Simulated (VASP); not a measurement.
Input of a VASP 6.6.1 run:

File INCAR:

```
PREC = Accurate
ENCUT = 520
EDIFF = 1E-7
ISMEAR = 0
SIGMA = 0.1
LREAL = F
LASPH = T
NELM = 60
ALGO = Fast
ISIF = 2
LWAVE = F
LCHARG = T
GGA = PE
LELF = T
LVHAR = T
NBANDS = 18
```

Contents of KPOINTS:

```
Automatic mesh
0
Gamma
  10 10 10
```

The input POSCAR:

```
ScAl3
1.0
    3.9289544067      0.0000000000      0.0000000000
    0.0000000000      3.9289544067      0.0000000000
    0.0000000000      0.0000000000      3.9289544067
Sc Al
1 3
Direct
    0.0000000000      0.0000000000      0.0000000000
    0.5000000000      0.0000000000      0.5000000000
    0.0000000000      0.5000000000      0.5000000000
    0.5000000000      0.5000000000      0.0000000000
```

Potentials or basis: VASP PAW PBE potentials, release 64 (Sc_sv, Al).

Run with:

```bash
$ cat potpaw_PBE.64/Sc_sv/POTCAR potpaw_PBE.64/Al/POTCAR > POTCAR
$ mpirun -np 1 vasp_std > vasp.out
```

Q: What does it give for the band gap on the k mesh?

A: Zero (bands 10 and 11 overlap by 4.25 eV).

Q: Estimate the pressure.

A: 15.0 GPa.

Caveat: the cell differs from its parent crystal (strained); the cell stands under pressure.

The PBE single point behind this (4 atoms in its input) took 1.8 min (wall time) on one MPI rank of AMD EPYC 7R13 (Zen 3). The host was shared with other jobs.
